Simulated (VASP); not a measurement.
## Si16O (a cell with a defect): single point with PBE

Si16O (a cell with a defect):

```
Si O
1.0
     0.00000    5.43000    5.43000
     5.43000    0.00000    5.43000
     5.43000    5.43000    0.00000
Si O
16 1
Direct
  0.99342 0.02353 0.01485
  0.18106 0.03323 0.18078
  0.01544 0.97984 0.56909
  0.14999 0.15548 0.62531
  0.11308 0.40462 0.98188
  0.25415 0.64835 0.06785
  0.08624 0.54085 0.44788
  0.22841 0.58012 0.62052
  0.51933 0.00250 0.98559
  0.62121 0.11719 0.13750
  0.53319 0.95455 0.50604
  0.64465 0.14658 0.60610
  0.62204 0.48930 0.00820
  0.74677 0.63627 0.09666
  0.58099 0.50413 0.47217
  0.69729 0.59169 0.65713
  0.29308 0.44454 0.00723
```

- Program: VASP 6.6.1
- Task: single point
- Functional: PBE
- Potentials or basis: VASP PAW PBE potentials, release 64 (Si, O)
- Cutoff: 520 eV
- k mesh: 2 × 2 × 2
- Occupations: fermi-dirac, width 0.05 eV
- Spin: collinear spin, ferromagnetic start
- Starting moments: [0.0, 0.0, 0.0, 0.0, 0.0, 0.0, 0.0, 0.0, 0.0, 0.0, 0.0, 0.0, 0.0, 0.0, 0.0, 0.0, 1.0] μB
- Dipole correction: no
- Further INCAR settings: LREAL = Auto; ALGO = Normal; EDIFF = 1e-06; NBANDS = 53

- Pressure: 1.8 GPa
- Largest force: 2.672 eV/Å
- Band gap on the k mesh: 0.36 eV
- Net moment: 0.00 μB per cell
- Valence electrons inside the program's atomic spheres: Si 1.63, 1.70, 1.62, 1.65, 1.61, 1.67, 1.71, 1.69, 1.66, 1.68 (each value once); O 5.15

Forces in eV/Å, atoms in the order of the input:
```
Si  -1.847  0.715  0.482
Si   1.445 -1.240 -1.487
Si  -1.391 -0.033  0.239
Si  -0.094  0.459  0.097
Si   0.500 -0.162 -0.416
Si   1.210 -0.217 -0.513
Si  -0.338 -0.154 -1.336
Si   1.491 -1.966 -0.363
Si  -1.281  0.928  1.253
Si   0.450  0.534  1.246
Si   1.979 -0.030  0.759
Si  -1.424  0.492 -1.379
Si   0.149  0.171 -1.501
Si   0.132  0.680  0.199
Si   0.241  1.138  1.275
Si  -1.979 -1.187  1.348
O    0.758 -0.128  0.098
```

Stress tensor (GPa, compression positive):
```
 1.12  2.71 -0.40
 2.71  2.59  2.10
-0.40  2.10  1.83
```

Levels at points of the mesh, in eV from the valence-band top:
Spin up:
```csv
k point,band 32,band 33,band 34,band 35,band 36,band 37,band 38,band 39
"(0.00, 0.00, 0.00)",-0.65,-0.42,-0.11,0.00,0.36,0.65,0.82,1.01
"(0.50, 0.00, 0.00)",-0.97,-0.87,-0.50,-0.26,0.71,1.41,1.54,1.56
"(0.00, 0.50, 0.00)",-1.09,-0.61,-0.37,-0.31,0.78,1.19,1.24,1.37
"(0.00, 0.00, 0.50)",-1.20,-0.42,-0.31,-0.23,0.87,0.95,1.18,1.56
"(0.50, 0.50, 0.50)",-0.92,-0.65,-0.25,-0.12,0.57,1.20,1.29,1.43
"(0.50, 0.50, 0.00)",-1.20,-1.11,-0.80,-0.56,0.94,1.09,1.81,2.04
"(0.00, 0.50, 0.50)",-1.09,-1.05,-0.97,-0.12,1.12,1.38,1.81,2.13
"(0.50, 0.00, 0.50)",-1.07,-1.00,-0.92,-0.40,1.07,1.34,1.92,2.07
```
Spin down:
| k point | band 31 | band 32 | band 33 | band 34 | band 35 | band 36 | band 37 | band 38 | band 39 | band 40 |
| --- | --- | --- | --- | --- | --- | --- | --- | --- | --- | --- |
| (0.00, 0.00, 0.00) | -0.78 | -0.65 | -0.42 | -0.11 | 0.00 | 0.36 | 0.65 | 0.82 | 1.01 | 1.12 |
| (0.50, 0.00, 0.00) | -1.28 | -0.97 | -0.87 | -0.50 | -0.26 | 0.71 | 1.41 | 1.54 | 1.56 | 1.78 |
| (0.00, 0.50, 0.00) | -1.49 | -1.09 | -0.61 | -0.37 | -0.31 | 0.78 | 1.19 | 1.24 | 1.37 | 1.76 |
| (0.00, 0.00, 0.50) | -1.49 | -1.20 | -0.42 | -0.31 | -0.23 | 0.87 | 0.95 | 1.18 | 1.56 | 1.84 |
| (0.50, 0.50, 0.50) | -1.42 | -0.92 | -0.65 | -0.25 | -0.12 | 0.57 | 1.20 | 1.29 | 1.43 | 1.63 |
| (0.50, 0.50, 0.00) | -1.33 | -1.20 | -1.11 | -0.80 | -0.56 | 0.94 | 1.09 | 1.81 | 2.04 | 2.24 |
| (0.00, 0.50, 0.50) | -1.49 | -1.09 | -1.05 | -0.97 | -0.12 | 1.12 | 1.38 | 1.81 | 2.13 | 2.33 |
| (0.50, 0.00, 0.50) | -1.29 | -1.07 | -1.00 | -0.92 | -0.40 | 1.07 | 1.34 | 1.92 | 2.07 | 2.19 |

Run time: 9.4 min on 1 thread of Intel Xeon 8481C (shared host), peak memory 0.71 GiB.

Caveat: the k points lie up to 0.50 Å⁻¹ apart; the atoms stand as in a frame of molecular dynamics.
